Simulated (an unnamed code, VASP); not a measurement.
**Ag: VASP beside the unnamed code**

Contents of INCAR:

```
SYSTEM = Ag
ALGO = Normal
EDIFF = 1E-7
EDIFFG = -0.002
ENCUT = 600
IBRION = 2
ISIF = 3
ISMEAR = 0
LASPH = .True.
LCHARG = .False.
LREAL = .False.
LWAVE = .False.
NELM = 80
NSW = 100
PREC = Accurate
SIGMA = 0.1
```

Contents of KPOINTS:

```
k-points
0
Gamma
  26 26 26
  0 0 0
```

POSCAR

```
Ag
1.0
    0.0000000000      2.0046159250      2.0046159250
    2.0046159250      0.0000000000      2.0046159250
    2.0046159250      2.0046159250      0.0000000000
Ag
1
Direct
    0.0000000000      0.0000000000      0.0000000000
```

Input for the unnamed code:

```yaml
crystal:
  lattice:
    - [0.0, 2.004615925, 2.004615925]
    - [2.004615925, 0.0, 2.004615925]
    - [2.004615925, 2.004615925, 0.0]
  atoms:
    - { symbol: Ag, position: [0.0, 0.0, 0.0] }
basis:
  ecutwfc: 420
kpoints:
  mp_grid: { grid: [26, 26, 26] }
hamiltonian:
  xc: lda
  pseudopotentials: { kind: paw, paw: { folder: soft_1 } }
scf:
  occupations: { method: gaussian, width: 0.1 }
output:
  forces: true
  stress: true
  eigenvalues: true
  write_density: true
  write_potential: true
  elf: true
  volumetric_format: npy
relax:
  adjacent_minimum: "off"
  f_tol: 0.002
  max_steps: 80
  cell: { stress_tol: 0.02 }
```

Alike in both runs: task relaxation of cell and atoms; functional LDA; k mesh 26 × 26 × 26; occupations gaussian, width 0.1 eV; no spin polarisation.

```csv
,VASP,unnamed code
version,VASP 6.6.1,unnamed code
potentials or method,"VASP PAW LDA potentials, release 64 (Ag)","scalar-relativistic, plane waves, PAW"
plane-wave cutoff (eV),600,420
valence electrons in the cell,11,19
```

|  | VASP | unnamed code | unnamed code less VASP |
| --- | --- | --- | --- |
| gap on the k mesh at the Fermi level, each at its own relaxed structure (eV) | none | none | - |
| relaxed volume (Å³/atom) | 16.03 | 16.02 | -0.009 |
| relaxed length of the cell vector where the two differ most in proportion (Å) | 2.830 | 2.829 | -0.0005 |

The unnamed code warns that its potentials were made for another functional, while VASP's fit it. LDA's correlation is that of Perdew and Zunger in VASP and of Perdew and Wang (1992) in the unnamed code. A gap of «none» marks a metal or a gap that the smearing closes. VASP's potentials hold 11 valence electrons a cell and the unnamed code's 19, so a difference there can come from the potentials and not from the codes.

How long it took:

- unnamed code: 7.8 s of wall time on 4 threads of an Arm Neoverse V1, started by `dft run input.yaml --threads 4 --pin off --max-ram 10240MiB --backend cpu --events-out ev --progress --plain --runs-dir out`.

Each run was timed once on a shared host, so it is rough. The unnamed code's time covers its whole relaxation, of 4 steps. The unnamed code was a development build.
